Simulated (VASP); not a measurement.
Crystal: LiH.

```
Li H
1.0
     0.00000    2.03675    2.03675
     2.03675    0.00000    2.03675
     2.03675    2.03675    0.00000
Li H
1 1
Direct
  0.00000 0.00000 0.00000
  0.50000 0.50000 0.50000
```

Base run:

* Program: VASP 6.6.1
* Functional: PBE
* Potentials or basis: VASP PAW PBE potentials, release 64 (Li_sv, H)
* Cutoff: 650 eV
* k mesh: 12 × 12 × 12
* Occupations: fermi-dirac, width 0.02 eV
* Spin: no spin polarisation

Its results: band gap on the k mesh 3.01 eV; pressure -1.9 GPa.

Task: The run is repeated on the same cell with these changes: functional from PBE to r2SCAN; cutoff from 650 eV to 720 eV. What comes out?

Result: Band gap on the k mesh 3.61 eV; pressure -1.9 GPa.

Caveats: the PAW data sets were made with another functional, which shifts forces and pressure a little (at least some runs).

A k mesh can miss the band edges.

Run times: of two timed runs behind this (inputs of 2 atoms), the shorter took 16 s of wall time and the longer 2.7 min, on one MPI rank of Intel Xeon 8481C. Launch command: `mpirun -np 1 vasp_std > vasp.out`. The hosts were shared with other jobs, which can slow a run.
